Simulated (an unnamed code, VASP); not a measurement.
CsCl: VASP beside the unnamed code

```
Cs Cl
1.0
     4.31365    0.00000    0.00000
     0.00000    4.31365    0.00000
     0.00000    0.00000    4.31365
Cs Cl
1 1
Direct
  0.00000 0.00000 0.00000
  0.50000 0.50000 0.50000
```

Alike in both runs: task single point; functional PBE; k mesh 6 × 6 × 6; occupations gaussian, width 0.02 eV; no spin polarisation.

```csv
,VASP,unnamed code
version,VASP 6.6.1,unnamed code
potentials or method,"VASP PAW PBE potentials, release 64 (Cs_sv, Cl), cutoff 500 eV","scalar-relativistic, plane waves, PAW"
valence electrons in the cell,16,16
```

```csv
,VASP,unnamed code,unnamed code less VASP
gap on the k mesh at the Fermi level (eV),4.69,4.70,+0.008
least direct gap on the mesh (eV),4.69,4.70,+0.008
pressure (GPa),-0.9,-0.9,+0.01
```

With one functional, cell and mesh, what is left measures potentials, basis and numerics.

Spin-orbit coupling is off throughout.

How long it took:

- unnamed code: 3.5 s of wall time on 1 thread (processor not recorded), started by `dft run input.yaml --threads 1 --pin off --max-ram 1331MiB --backend cpu --events-out ev --progress --plain --runs-dir out`.

Each run was timed once on a shared host, so it is rough. A run may also have computed things that aren't shown. The unnamed code was a development build.
